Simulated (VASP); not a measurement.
**CoO: relaxation of cell and atoms with PBEsol**

The system is CoO.

```xyz
2
Lattice="1.5453 0.8922 2.2985 -1.5453 0.8922 2.2985 0.0000 -1.7844 2.2985" Properties=species:S:1:pos:R:3 pbc="T T T"
Co    0.0000    0.0000    0.0000
O     0.0000    0.0000    3.4477
```

| Quantity | Value |
| --- | --- |
| Program | VASP 6.6.1 |
| Task | relaxation of cell and atoms |
| Functional | PBEsol |
| Potentials or basis | VASP PAW PBE potentials, release 64 (Co, O) |
| Cutoff | 600 eV |
| k mesh | 18 × 18 × 18 |
| Occupations | gaussian, width 0.1 eV |
| Spin | collinear spin, ferromagnetic start |
| Starting moments | [2.7, 0.34] μB |
| Dipole correction | no |
| Further INCAR settings | ALGO = Normal; EDIFF = 1e-06; IBRION = 2; EDIFFG = -0.005; NSW = 70; ISIF = 3 |

The relaxed volume is 8.90 Å³/atom, the relaxed cell is a = 2.828 Å, b = 2.828 Å, c = 2.828 Å, α = 65.17°, β = 65.17°, γ = 65.17° and the space group after relaxing (to 0.1 Å) is R-3m (No. 166). The energy gained by relaxing is 19.3 meV/atom. The ionic steps are 7 and the pressure after relaxing is 0.0 GPa. The net moment is 2.65 μB per cell. The site moments are Co +2.35; O +0.26 μB. The valence electrons inside the program's atomic spheres are Co 7.96; O 4.98.

Step by step:
| step | energy change (eV) | largest force (eV/Å) | pressure (GPa) | volume (Å³) |
| --- | --- | --- | --- | --- |
| 1 | 0.0000 | 0.0000 | -9.97 | 19.01 |
| 2 | -0.0312 | 0.0000 | 4.38 | 17.43 |
| 3 | -0.0371 | 0.0000 | -0.02 | 17.86 |
| 4 | -0.0375 | 0.0000 | -0.04 | 17.86 |
| 5 | -0.0384 | 0.0000 | 0.09 | 17.83 |
| 6 | -0.0380 | 0.0000 | 0.01 | 17.76 |
| 7 | -0.0386 | 0.0000 | 0.00 | 17.80 |

Final structure:
```
Co O
1.0
     1.52327    0.87946    2.21487
    -1.52327    0.87946    2.21487
     0.00000   -1.75892    2.21487
Co O
1 1
Direct
  0.00000 0.00000 0.00000
  0.50000 0.50000 0.50000
```

Levels at points of the mesh, in eV from the Fermi level:
Spin up:
| k point | band 7 | band 8 | band 9 | band 10 | band 11 | band 12 |
| --- | --- | --- | --- | --- | --- | --- |
| (0.00, 0.00, 0.00) | -3.11 | -3.05 | -2.79 | 1.36 | 16.77 | 17.63 |
| (0.50, 0.00, 0.00) | -1.63 | 0.17 | 0.40 | 5.28 | 9.54 | 13.67 |
| (0.50, 0.50, 0.00) | -2.18 | -1.94 | -1.92 | 6.31 | 10.04 | 12.17 |
| (0.50, 0.50, 0.50) | -1.38 | 0.49 | 0.49 | 4.46 | 11.48 | 12.21 |
Spin down:
```
           k point  band 3  band 4  band 5  band 6  band 7  band 8  band 9  band 10
(0.00, 0.00, 0.00)   -3.25   -2.49   -1.54   -1.54   -1.01   -0.24   -0.24     1.92
(0.50, 0.00, 0.00)   -5.45   -4.69   -0.49   -0.37    0.41    2.48    2.73     5.57
(0.50, 0.50, 0.00)   -4.83   -3.85   -2.64    0.03    0.07    0.39    0.82     7.12
(0.50, 0.50, 0.50)   -5.84   -5.84    0.05    0.05    0.38    2.85    2.85     4.74
```

It took 13 min on 4 MPI ranks on Oxide Virtual Turin-like Processor (shared host), peak memory 0.37 GiB a rank.

Caveat: the PAW data sets were made with another functional, which shifts forces and pressure a little; a cell with one magnetic atom can't hold antiferromagnetic order, which such compounds often take; semilocal functionals often make such compounds metallic where correlation or magnetic order opens a gap, which also shifts bond lengths. With open d or f shells a metallic result of PBEsol can be an artefact of self-interaction; +U or a hybrid may open a gap.
